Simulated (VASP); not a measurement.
A run of VASP 6.6.1:

POSCAR

```
PbSe
1.0
    5.1741442664      0.0000000000      0.0000000000
   -2.5870721332      4.4809403775      0.0000000000
    0.0000000000      0.0000000000      6.2147757150
Pb Se
2 2
Direct
    0.3209356178      0.6580868638     -0.0559143267
    0.6782778304      0.3455111806      0.4314541864
    0.3200617726      0.6602683256      0.4412252551
    0.6820017571      0.3302909379      0.9245736714
```

The input INCAR.step1:

```
ALGO = Normal
EDIFF = 1E-4
ENCUT = 520
GGA = PE
ISMEAR = -1
LASPH = T
LCHARG = F
LREAL = F
LWAVE = T
NBANDS = 28
NELM = 100
PREC = Accurate
SIGMA = 0.069
```

Contents of INCAR.step2:

```
ALGO = Normal
EDIFF = 1E-6
ENCUT = 520
ISIF = 2
ISMEAR = -1
ISTART = 1
LASPH = T
LCHARG = F
LMIXTAU = T
LREAL = F
LWAVE = F
METAGGA = R2SCAN
NBANDS = 28
NELM = 100
PREC = Accurate
SIGMA = 0.069
```

The input KPOINTS:

```
k-points
0
Gamma
  6 6 2
```

Potentials or basis: VASP PAW PBE potentials, release 64 (Pb_d, Se).

The run is started by

```console
$ cat potpaw_PBE.64/Pb_d/POTCAR potpaw_PBE.64/Se/POTCAR > POTCAR
$ cp INCAR.step1 INCAR
$ mpirun -np 1 vasp_std > vasp.out
$ cp INCAR.step2 INCAR
$ mpirun -np 1 vasp_std > vasp.out
```

Hardware: 1 thread of Intel(R) Xeon(R) 6975P-C (Granite Rapids), with other jobs on the host.

**Question.** How long does it take, and how much memory?

**Answer.** It took 9.2 min on 1 thread of Intel(R) Xeon(R) 6975P-C (Granite Rapids) (shared host), peak memory 0.37 GiB. Counts: k points 40.
